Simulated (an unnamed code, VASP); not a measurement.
Two plane-wave programs on AlGaN2

Contents of POSCAR:

```
AlGaN2
1.0
    3.1408770487      0.0000000000      0.0000000000
    0.0000000000      3.1408770487      0.0000000000
    0.0000000000      0.0000000000      4.4901955091
Al Ga N
1 1 2
Direct
    0.5000000000      0.5000000000      0.5000000000
    0.0000000000      0.0000000000      0.0000000000
    0.5000000000      0.0000000000      0.7382648100
    0.0000000000      0.5000000000      0.2617351900
```

The input INCAR.step1:

```
  PREC = Accurate
  ENCUT = 1460
  ISMEAR = 0
  SIGMA = 0.05
  LREAL = False
  LASPH = True
  NELM = 120
  NBANDS = 21
  GGA = PE
  ALGO = Normal
  EDIFF = 1E-5
  LWAVE = True
  LCHARG = False
  GGA_COMPAT = False
```

File INCAR.step2:

```
  PREC = Accurate
  ENCUT = 1460
  EDIFF = 1E-6
  ISMEAR = 0
  SIGMA = 0.05
  LREAL = False
  LASPH = True
  NELM = 120
  ALGO = Normal
  ISIF = 2
  LWAVE = False
  LCHARG = True
  METAGGA = R2SCAN
  LMIXTAU = True
  LELF = True
  LVHAR = True
  NBANDS = 21
  ISTART = 1
  GGA_COMPAT = False
```

The input KPOINTS:

```
regular mesh
0
Gamma
  8 8 6
```

Input for the unnamed code:

```yaml
crystal:
  lattice:
    - [3.1408770487, 0.0, 0.0]
    - [0.0, 3.1408770487, 0.0]
    - [0.0, 0.0, 4.4901955091]
  atoms:
    - { symbol: Al, position: [0.5, 0.5, 0.5] }
    - { symbol: Ga, position: [0.0, 0.0, 0.0] }
    - { symbol: "N", position: [0.5, 0.0, 0.73826481] }
    - { symbol: "N", position: [0.0, 0.5, 0.26173519] }
basis:
  ecutwfc: 500
kpoints:
  mp_grid: { grid: [8, 8, 6] }
hamiltonian:
  xc: r2scan
scf:
  occupations: { method: gaussian, width: 0.05 }
output:
  forces: true
  stress: true
  eigenvalues: true
```

Change from the starting cell: strain +0.000 along x and y, +0.015 along z, atoms carried along.

Alike in both runs: task single point; functional r2SCAN; k mesh 8 × 8 × 6; occupations gaussian, width 0.05 eV; no spin polarisation.

|  | VASP | unnamed code |
| --- | --- | --- |
| version | VASP 6.6.1 | unnamed code |
| potentials or method | VASP PAW PBE potentials, release 64 (Al, Ga_d, N_h) | scalar-relativistic, plane waves, PAW |
| plane-wave cutoff (eV) | 1460 | 500 |
| valence electrons in the cell | 26 | 26 |

```tsv
	VASP	unnamed code	unnamed code less VASP
gap on the k mesh at the Fermi level (eV)	3.22	3.22	-0.007
least direct gap on the mesh (eV)	3.22	3.22	-0.007
pressure (GPa)	-3.1	-3.3	-0.22
traceless stress, the component that is largest in VASP (GPa)	-1.37	-1.41	-0.043
rms of the force components (eV/Å)	0.012	0.048	+0.0364
```

VASP's potentials were made for PBE, not for r2SCAN. Atom by atom the forces differ by 0.036 eV/Å (rms over components). The functional is the same, so the differences come from potentials, cutoffs and numerics.

Time and hardware:

|  | unnamed code | VASP |
| --- | --- | --- |
| wall time | 18 s | not given |
| run on | 1 thread | 1 core |
| processor | Intel Xeon at 2.5 GHz (Skylake/Cascade Lake) | Intel Xeon Platinum 8259CL (Skylake/Cascade Lake) |
| launch command | `dft run input.yaml --threads 1 --pin off --max-ram 2560MiB --backend cpu --events-out ev --progress --plain --runs-dir out` | `mpirun -np 1 vasp_std > vasp.out` |

Each time is that of a single run on a host shared with other jobs, which can slow it. A time includes anything else that the run computed. The unnamed code was a development build. These times show the scale of the cost.
